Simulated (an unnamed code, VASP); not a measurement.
# KBr: VASP beside the unnamed code

The input INCAR:

```
SYSTEM = KBr
ALGO     = Normal         ! electronic algorithm
EDIFF    = 1E-6           ! SCF threshold, eV
ENCUT    = 500            ! plane-wave cutoff, eV
GGA      = PE             ! functional
GGA_COMPAT= .FALSE.      
ISIF     = 2              ! what is computed and relaxed
ISMEAR   = 0              ! smearing method
LASPH    = .TRUE.         ! aspherical terms in the spheres
LCHARG   = .FALSE.        ! write CHGCAR
LREAL    = .FALSE.        ! projectors in reciprocal space
LWAVE    = .FALSE.        ! write WAVECAR
NBANDS   = 15             ! bands
NELM     = 120            ! most SCF steps
PREC     = Accurate       ! precision mode
SIGMA    = 0.1            ! smearing width, eV
```

KPOINTS

```
k-points
0
G
  4 4 4
  0 0 0
```

Contents of POSCAR:

```
KBr
1.0
    0.0000000000      3.4274579163      3.4274579163
    3.4274579163      0.0000000000      3.4274579163
    3.4274579163      3.4274579163      0.0000000000
K Br
1 1
Direct
    0.0000000000      0.0000000000      0.0000000000
    0.5000000000      0.5000000000      0.5000000000
```

Input for the unnamed code:

```yaml
crystal:
  lattice:
    - [0.0, 3.4274579163, 3.4274579163]
    - [3.4274579163, 0.0, 3.4274579163]
    - [3.4274579163, 3.4274579163, 0.0]
  atoms:
    - { symbol: K, position: [0.0, 0.0, 0.0] }
    - { symbol: Br, position: [0.5, 0.5, 0.5] }
basis:
  ecutwfc: 420
kpoints:
  mp_grid: { grid: [4, 4, 4] }
hamiltonian:
  xc: pbe
scf:
  occupations: { method: gaussian, width: 0.1 }
output:
  forces: true
  stress: true
  eigenvalues: true
```

Alike in both runs: task single point; functional PBE; k mesh 4 × 4 × 4; occupations gaussian, width 0.1 eV; no spin polarisation.

|  | VASP | unnamed code |
| --- | --- | --- |
| version | VASP 6.6.1 | unnamed code |
| potentials or method | VASP PAW PBE potentials, release 64 (K_sv, Br), cutoff 500 eV | scalar-relativistic, plane waves, PAW |
| valence electrons in the cell | 16 | 16 |

|  | VASP | unnamed code | unnamed code less VASP |
| --- | --- | --- | --- |
| gap on the k mesh at the Fermi level (eV) | 4.15 | 4.15 | +0.001 |
| least direct gap on the mesh (eV) | 4.15 | 4.15 | +0.001 |
| pressure (GPa) | -0.7 | -0.8 | -0.02 |

The functional is the same, so the differences come from potentials, cutoffs and numerics.

How long it took:

- unnamed code: 0.76 s of wall time on 1 thread of an Arm Neoverse V2, started by `dft run input.yaml --threads 1 --pin off --max-ram 2560MiB --backend cpu --events-out ev --progress --plain --runs-dir out`.

Each time is that of a single run on a host shared with other jobs, which can slow it. A time includes anything else that the run computed. The unnamed code was a development build.
